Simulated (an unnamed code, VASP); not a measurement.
**BaS: VASP beside the unnamed code**

```
CELL_PARAMETERS angstrom
0.00000 3.21951 3.21951
3.21951 0.00000 3.21951
3.21951 3.21951 0.00000
ATOMIC_POSITIONS crystal
Ba 0.00000 0.00000 0.00000
S 0.25000 0.25000 0.25000
```

Alike in both runs: task relaxation of cell and atoms; functional PBE; k mesh 9 × 9 × 9; occupations fermi-dirac, width 0.08 eV; no spin polarisation.

|  | VASP | unnamed code |
| --- | --- | --- |
| version | VASP 6.6.1 | unnamed code |
| potentials or method | VASP PAW PBE potentials, release 64 (Ba_sv, S) | PAW with the unnamed code's default frozen-core files, scalar-relativistic |
| plane-wave cutoff (eV) | 600 | 420 |
| valence electrons in the cell | 16 | 16 |

```csv
,VASP,unnamed code,unnamed code less VASP
relaxed volume (Å³/atom),44.18,43.47,-0.711
relaxed cell length with the largest relative difference (Å),5.000,4.973,-0.0270
```

Spin-orbit coupling is off throughout. Noted on VASP's run: the volume moved by over 15 %.

How long it took:

- unnamed code: 7.2 s of wall time on 1 thread (processor not recorded), started by `dft run input.yaml --threads 1 --pin off --max-ram 2048MiB --backend cpu --events-out ev --progress --plain --runs-dir out`.

Each time is that of a single run on a host shared with other jobs, which can slow it. The unnamed code's time covers its whole relaxation, of 6 steps. The unnamed code was a development build. These times show the scale of the cost.
